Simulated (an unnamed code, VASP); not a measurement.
**TaV in VASP and in the unnamed code**

```
Ta V
1.0
     1.60670   -2.30777    0.00000
     1.60670    2.30777    0.00000
     0.00000    0.00000    4.34136
Ta V
1 1
Direct
  0.00000 0.00000 0.00000
  0.50000 0.50000 0.50000
```

Alike in both runs: task single point; functional PBE; k mesh 12 × 12 × 8; occupations fermi-dirac, width 0.08 eV; collinear spin; Hubbard terms Ta d U = 3.0 eV, V d U = 3.0 eV.

|  | VASP | unnamed code |
| --- | --- | --- |
| version | VASP 6.6.1 | unnamed code |
| potentials or method | VASP PAW PBE potentials, release 64 (Ta_pv, V_sv), cutoff 520 eV | all-electron LAPW, scalar-relativistic |

```csv
,VASP,unnamed code,unnamed code less VASP
pressure (GPa),15.5,14.5,-1.01
"traceless stress, the component that is largest in VASP (GPa)",-2.30,-3.83,-1.536
net moment per atom (μB),0.70,0.76,+0.061
size of the moment on the site where the two differ most (μB),1.51,2.02,+0.508
```

Site moments also hang on the region over which each program counts them. The programs project onto different local orbitals, so the same U acts differently, and such runs can settle in different states. The unnamed code ran all-electron here, and VASP with PAW potentials. The unnamed code's warnings: filled band counts differ across k points, minimisation memory short.

Spin-orbit coupling is off throughout.

Time and hardware:

|  | VASP | unnamed code |
| --- | --- | --- |
| wall time | not given | 11 min |
| run on | 1 core | 1 thread |
| processor | Intel Xeon 8259CL | Arm Neoverse V1 |
| launch command | `mpirun -np 1 vasp_std > vasp.out` | `dft run input.yaml --threads 1 --pin off --max-ram 3072MiB --backend cpu --events-out ev --progress --plain --runs-dir out` |

Each run was timed once on a host shared with other jobs, which can slow it. A run may also have computed things that aren't shown. The unnamed code was a development build. These times show the scale of the cost.
